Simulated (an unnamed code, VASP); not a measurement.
Ga: VASP beside the unnamed code

```xyz
4
Lattice="2.2085 -3.7461 0.0000 2.2085 3.7461 0.0000 0.0000 0.0000 4.4388" Properties=species:S:1:pos:R:3 pbc="T T T"
Ga    2.2085   -1.1688    1.8449
Ga    2.2085   -2.5773    4.0643
Ga    2.2085    1.1688    2.5939
Ga    2.2085    2.5773    0.3745
```

Alike in both runs: functional LDA; k mesh 12 × 12 × 10; occupations gaussian, width 0.1 eV; no spin polarisation.

The unnamed code relaxed the structure, and its values are those at the end. VASP's run is a single point on that final structure, the one shown.

|  | VASP | unnamed code |
| --- | --- | --- |
| version | VASP 6.6.1 | unnamed code |
| potentials or method | VASP PAW LDA potentials, release 64 (Ga_d), cutoff 520 eV | scalar-relativistic, plane waves, PAW |
| valence electrons in the cell | 52 | 52 |

```csv
,VASP,unnamed code,unnamed code less VASP
gap on the k mesh at the Fermi level (eV),none,none,-
pressure (GPa),0.2,0.0,-0.21
```

LDA's correlation is that of Perdew and Zunger in VASP and of Perdew and Wang (1992) in the unnamed code. A gap of «none» marks a metal or a gap that the smearing closes.

Time and hardware:

- unnamed code: 65 s of wall time on 2 threads of an Intel Xeon 6975P-C (Granite Rapids), started by `dft run input.yaml --threads 2 --pin off --max-ram 5120MiB --backend cpu --events-out ev --progress --plain --runs-dir out`.

Each time is that of a single run on a host shared with other jobs, which can slow it. The unnamed code's time covers its whole relaxation, of 5 steps. The unnamed code was a development build. These times show the scale of the cost.
